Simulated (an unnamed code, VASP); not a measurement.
# FePt in VASP and in the unnamed code

The input INCAR:

```
SYSTEM = FePt
PREC = Accurate ; ENCUT = 600
EDIFF = 1E-7 ; ISMEAR = 0
SIGMA = 0.1 ; LREAL = .False.
LASPH = .True. ; NELM = 200
ALGO = Normal ; ISIF = 3
LWAVE = .False. ; LCHARG = .False.
ISPIN = 2 ; MAGMOM = 4 0
LORBIT = 11 ; LMAXMIX = 4
GGA = PE ; IBRION = 2
NSW = 90 ; EDIFFG = -0.04
GGA_COMPAT = .False. ; NELMIN = 4
```

File KPOINTS:

```
regular mesh
0
Gamma
  8 8 4
  0 0 0
```

The input POSCAR:

```
FePt
1.0
    1.5079479200     -2.1325604100      0.0000000000
    1.5079479200      2.1325604100      0.0000000000
    0.0000000000      0.0000000000      4.2651208100
Fe Pt
1 1
Direct
    0.5000000000      0.5000000000      0.5000000000
    0.0000000000      0.0000000000      0.0000000000
```

Input for the unnamed code:

```yaml
crystal:
  lattice:
    - [1.50794792, -2.13256041, 0.0]
    - [1.50794792, 2.13256041, 0.0]
    - [0.0, 0.0, 4.26512081]
  atoms:
    - { symbol: Fe, position: [0.5, 0.5, 0.5], spin: 4.0 }
    - { symbol: Pt, position: [0.0, 0.0, 0.0] }
basis:
  ecutwfc: 420
kpoints:
  mp_grid: { grid: [8, 8, 4] }
hamiltonian:
  xc: pbe
scf:
  occupations: { method: gaussian, width: 0.1 }
  lower_state_search: "off"
output:
  forces: true
  stress: true
  eigenvalues: true
  populations: true
magnetization:
  spin_polarized: true
relax:
  adjacent_minimum: "off"
  f_tol: 0.04
  max_steps: 70
  cell: { stress_tol: 0.4 }
```

Alike in both runs: task relaxation of cell and atoms; functional PBE; k mesh 8 × 8 × 4; occupations gaussian, width 0.1 eV; collinear spin.

|  | VASP | unnamed code |
| --- | --- | --- |
| version | VASP 6.6.1 | unnamed code |
| potentials or method | VASP PAW PBE potentials, release 64 (Fe, Pt) | scalar-relativistic, plane waves, PAW |
| plane-wave cutoff (eV) | 600 | 420 |
| valence electrons in the cell | 18 | 34 |

|  | VASP | unnamed code | unnamed code less VASP |
| --- | --- | --- | --- |
| gap on the k mesh at the Fermi level, each at its own relaxed structure (eV) | none | none | - |
| net moment per atom (μB) | 1.64 | 1.64 | +0.004 |
| size of the moment on the site where the two differ most (μB) | 0.34 | 0.39 | +0.059 |
| relaxed volume (Å³/atom) | 13.96 | 13.99 | +0.022 |
| relaxed length of the cell vector where the two differ most in proportion (Å) | 2.723 | 2.726 | +0.0035 |

Site moments also hang on the region over which each program counts them. A gap of «none» marks a metal or a gap that the smearing closes. VASP's potentials hold 18 valence electrons a cell and the unnamed code's 34, so a difference there can come from the potentials and not from the codes.

The k mesh is coarse, so the values compare programs but aren't converged. Spin-orbit coupling is off throughout.

How long it took:

|  | VASP | unnamed code |
| --- | --- | --- |
| wall time | not given | 175 s |
| run on | 1 core | 1 thread |
| processor | AMD EPYC 9R45 (Zen 5) | Intel Xeon at 2.5 GHz (Skylake/Cascade Lake) |
| launch command | `mpirun -np 1 vasp_std > vasp.out` | `dft run input.yaml --threads 1 --pin off --max-ram 2560MiB --backend cpu --events-out ev --progress --plain --runs-dir out` |

Each time is that of a single run on a shared host, so it is rough. The unnamed code's time covers its whole relaxation, of 13 steps. The unnamed code was a development build.
